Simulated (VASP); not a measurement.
## Si (an interface model): single point with r2SCAN+rVV10

The system is Si (an interface model).

```
Si
1.0
     3.84333    0.00000    0.00000
    -1.92167    3.32842    0.00000
     0.00000    0.00000   25.10455
Si
16
Direct
  0.00000 0.00000 0.00000
  0.00000 0.00000 0.09375
  0.33333 0.66667 0.12500
  0.33333 0.66667 0.21875
  0.66667 0.33333 0.25000
  0.66667 0.33333 0.34375
  0.00000 0.00000 0.37500
  0.00000 0.00000 0.46875
  0.33333 0.66667 0.50000
  0.33333 0.66667 0.59375
  0.66667 0.33333 0.62500
  0.66667 0.33333 0.71875
  0.00000 0.00000 0.75000
  0.00000 0.00000 0.84375
  0.33333 0.66667 0.87500
  0.33333 0.66667 0.96875
```

```yaml
Program: VASP 6.6.1
Task: single point
Functional: r2SCAN
Dispersion: rVV10
Potentials_or_basis: VASP PAW PBE potentials, release 64 (Si)
Cutoff: 440 eV
k_mesh: 8 × 8 × 2
Occupations: gaussian, width 0.03 eV
Spin: no spin polarisation
Dipole_correction: no
Further_INCAR_settings: ALGO = Normal; EDIFF = 1e-06; NBANDS = 46
```

```json
{
  "Pressure": "-0.2 GPa",
  "Largest force": "0.113 eV/Å",
  "Band gap on the k mesh": "0.74 eV (least direct gap 1.57 eV)"
}
```

Forces on the atoms (eV/Å):
```
Si   0.000  0.000 -0.062
Si   0.000  0.000  0.113
Si   0.000  0.000  0.066
Si   0.000  0.000 -0.006
Si   0.000  0.000 -0.005
Si   0.000  0.000  0.001
Si   0.000  0.000 -0.002
Si   0.000  0.000  0.002
Si   0.000  0.000 -0.002
Si   0.000  0.000  0.002
Si   0.000  0.000 -0.001
Si   0.000  0.000  0.005
Si   0.000  0.000  0.006
Si   0.000  0.000 -0.066
Si   0.000  0.000 -0.113
Si   0.000  0.000  0.062
```

Stress tensor (GPa, compression positive):
```
-0.46  0.00  0.00
 0.00 -0.46  0.00
 0.00  0.00  0.18
```

Levels at points of the mesh, in eV from the valence-band top:
```tsv
k point	band 28	band 29	band 30	band 31	band 32	band 33	band 34	band 35	band 36	band 37
(0.00, 0.00, 0.00)	-0.32	-0.32	-0.09	0.00	0.00	1.57	1.85	1.91	2.25	2.27
(0.50, 0.00, 0.00)	-2.02	-1.73	-1.73	-1.67	-1.35	0.74	0.98	1.00	1.16	1.44
(0.00, 0.00, 0.50)	-0.60	-0.16	-0.16	-0.05	-0.05	1.57	1.81	2.03	2.05	2.48
(0.50, 0.00, 0.50)	-2.07	-2.07	-1.51	-1.45	-1.45	0.77	0.86	0.95	1.26	1.28
```

Wall time 30 min on 1 thread of Oxide Virtual Turin-like Processor, on a shared host, peak memory 0.92 GiB.

Caveat: the PAW data sets were made with another functional, which shifts forces and pressure a little.
